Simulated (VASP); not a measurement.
A run of VASP 6.6.1:

The input POSCAR:

```
AlBAs2
1.0
    1.8471729089      1.0664657762      6.1909908983
   -1.8471729089      1.0664657762      6.1909908983
    0.0000000000     -2.1329315524      6.1909908983
B Al As
1 1 2
Direct
    0.9978569353     -0.0021430647     -0.0021430647
    0.4992945871      0.4992945871      0.4992945871
    0.3666943257      0.3666943257      0.3666943257
    0.8861541520      0.8861541520      0.8861541520
```

File INCAR.step1:

```
  ALGO = Normal
  EDIFF = 1E-8
  ENCUT = 500
  GGA = PE
  ISMEAR = 0
  LASPH = True
  LCHARG = False
  LREAL = False
  LWAVE = True
  NELM = 80
  PREC = Accurate
  SIGMA = 0.01
```

Contents of INCAR.step2:

```
  ALGO = Exact
  EDIFF = 1E-8
  ENCUT = 500
  GGA = PE
  ISMEAR = 0
  ISTART = 1
  LASPH = True
  LCHARG = False
  LOPTICS = True
  LREAL = False
  LWAVE = True
  NBANDS = 513
  NELM = 1
  PREC = Accurate
  SIGMA = 0.01
```

File INCAR.step3:

```
  ALGO = EVGW0
  EDIFF = 1E-8
  ENCUT = 500
  ENCUTGW = 200
  GGA = PE
  ISMEAR = 0
  ISTART = 1
  LASPH = True
  LCHARG = False
  LREAL = False
  LWAVE = False
  NBANDS = 513
  NBANDSGW = 16
  NELMGW = 1
  NOMEGA = 48
  PREC = Accurate
  PRECFOCK = Fast
  SIGMA = 0.01
```

Contents of KPOINTS:

```
k-points
0
Gamma
  4 4 4
```

Potentials or basis: VASP PAW PBE potentials, release 64 (B_GW, Al_GW, As_GW).

The run is started by

```bash
$ cat potpaw_PBE.64/B_GW/POTCAR potpaw_PBE.64/Al_GW/POTCAR potpaw_PBE.64/As_GW/POTCAR > POTCAR
$ cp INCAR.step1 INCAR
$ mpirun -np 1 vasp_std > vasp.out
$ cp INCAR.step2 INCAR
$ mpirun -np 1 vasp_std > vasp.out
$ cp INCAR.step3 INCAR
$ mpirun -np 1 vasp_std > vasp.out
```

Hardware: 1 thread of Intel(R) Xeon(R) Platinum 8375C CPU @ 2.90GHz (Ice Lake), with other jobs on the host.

Question: How long does it take, and how much memory?

Answer: Wall time 2.5 h on 1 thread of Intel(R) Xeon(R) Platinum 8375C CPU @ 2.90GHz (Ice Lake) (shared host), peak memory 1.6 GiB. Counts: k points 13.
